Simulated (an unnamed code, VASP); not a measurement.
# One calculation of ZrMo3, two programs

```xyz
8
Lattice="5.1756 0.0000 0.0000 0.0000 5.1756 0.0000 0.0000 0.0000 5.1756" Properties=species:S:1:pos:R:3 pbc="T T T"
Zr    0.0000    0.0000    0.0000
Zr    2.5878    2.5878    2.5878
Mo    1.2939    0.0000    2.5878
Mo    2.5878    3.8817    0.0000
Mo    3.8817    0.0000    2.5878
Mo    2.5878    1.2939    0.0000
Mo    0.0000    2.5878    3.8817
Mo    0.0000    2.5878    1.2939
```

Alike in both runs: functional r2SCAN; k mesh 8 × 8 × 8; occupations gaussian, width 0.1 eV; no spin polarisation.

The unnamed code relaxed the structure, and its values are those at the end. VASP's run is a single point on that final structure, the one shown.

|  | VASP | unnamed code |
| --- | --- | --- |
| version | VASP 6.6.1 | unnamed code |
| potentials or method | VASP PAW PBE potentials, release 64 (Zr_sv, Mo_sv) | scalar-relativistic, plane waves, PAW |
| plane-wave cutoff (eV) | 520 | 500 |
| valence electrons in the cell | 108 | 108 |

The unnamed code gave:

```
gap on the k mesh at the Fermi level (eV) : none
pressure (GPa)                            : 0.0
```

Task: Which values does VASP return?

Result: gap on the k mesh at the Fermi level (eV): none; pressure (GPa): 0.6.

VASP's potentials were made for PBE, not for r2SCAN. A gap of «none» marks a metal or a gap that the smearing closes. The functional is the same, so the differences come from potentials, cutoffs and numerics.

Cost of the runs:

- unnamed code: 133 s of wall time on 1 thread of an Intel Xeon Platinum 8375C (Ice Lake), started by `dft run input.yaml --threads 1 --pin off --max-ram 2560MiB --backend cpu --events-out ev --progress --plain --runs-dir out`.

Each run was timed once on a shared host, so it is rough. The unnamed code's time covers its whole relaxation, of 4 steps. The unnamed code was a development build.
